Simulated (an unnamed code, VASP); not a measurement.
One calculation of InP, two programs

```
In P
1.0
     0.00000    2.94500    2.94500
     2.94500    0.00000    2.94500
     2.94500    2.94500    0.00000
In P
1 1
Direct
  0.00000 0.00000 0.00000
  0.25000 0.25000 0.25000
```

Alike in both runs: task single point; functional LDA; k mesh 6 × 6 × 6; occupations gaussian, width 0.1 eV; no spin polarisation.

|  | VASP | unnamed code |
| --- | --- | --- |
| version | VASP 6.6.1 | unnamed code |
| potentials or method | VASP PAW LDA potentials, release 64 (In_d, P) | scalar-relativistic, plane waves, PAW |
| plane-wave cutoff (eV) | 500 | 420 |
| valence electrons in the cell | 18 | 18 |

The unnamed code gave:

| Item | Value |
| --- | --- |
| gap on the k mesh at the Fermi level (eV) | 0.40 |
| least direct gap on the mesh (eV) | 0.40 |
| pressure (GPa) | -2.2 |

Q: What did VASP give for the same quantities?

A: gap on the k mesh at the Fermi level (eV): 0.43; least direct gap on the mesh (eV): 0.43; pressure (GPa): -2.1.

The unnamed code warns that its potentials were made for another functional, while VASP's fit it. LDA's correlation is that of Perdew and Zunger in VASP and of Perdew and Wang (1992) in the unnamed code.

Run times:

|  | VASP | unnamed code |
| --- | --- | --- |
| wall time | not given | 0.45 s |
| run on | 1 core | 4 threads |
| processor | Intel Xeon 8259CL | Intel Xeon Platinum 8488C (Sapphire Rapids) |
| launch command | `mpirun -np 1 vasp_std > vasp.out` | `dft run input.yaml --threads 4 --pin off --max-ram 10240MiB --backend cpu --events-out ev --progress --plain --runs-dir out` |

Each time is that of a single run on a host shared with other jobs, which can slow it. A run may also have computed things that aren't shown. The unnamed code was a development build. These times show the scale of the cost.
